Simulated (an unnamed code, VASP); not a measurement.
# As: VASP beside the unnamed code

```
As
1.0
     1.79508    1.03639    5.05426
    -1.79508    1.03639    5.05426
     0.00000   -2.07278    5.05426
As
2
Cartesian
  0.0000 0.0000 11.9534
  0.0000 0.0000 3.2094
```

Alike in both runs: task single point; functional r2SCAN; k mesh 10 × 10 × 10; occupations methfessel-paxton of order 1, width 0.2 eV; no spin polarisation.

|  | VASP | unnamed code |
| --- | --- | --- |
| version | VASP 6.6.1 | unnamed code |
| potentials or method | VASP PAW PBE potentials, release 64 (As) | plane waves (500 eV) with PAW, scalar-relativistic |
| plane-wave cutoff (eV) | 520 | 500 |
| valence electrons in the cell | 10 | 30 |

```csv
,VASP,unnamed code,unnamed code less VASP
pressure (GPa),0.1,0.0,-0.12
"traceless stress, the component that is largest in VASP (GPa)",0.13,0.05,-0.078
```

VASP's potentials were made for PBE, not for r2SCAN. With one functional, cell and mesh, what is left measures potentials, basis and numerics. VASP's potentials hold 10 valence electrons a cell and the unnamed code's 30, so a difference there can come from the potentials and not from the codes.

How long it took:

|  | VASP | unnamed code |
| --- | --- | --- |
| wall time | not given | 8.5 s |
| run on | 1 core | 2 threads |
| processor | Intel Xeon 8259CL | Arm Neoverse V1 |
| launch command | `mpirun -np 1 vasp_std > vasp.out` | `dft run input.yaml --threads 2 --pin off --max-ram 5120MiB --backend cpu --events-out ev --progress --plain --runs-dir out` |

Each run was timed once on a shared host, so it is rough. A time includes anything else that the run computed. The unnamed code was a development build. These times show the scale of the cost.
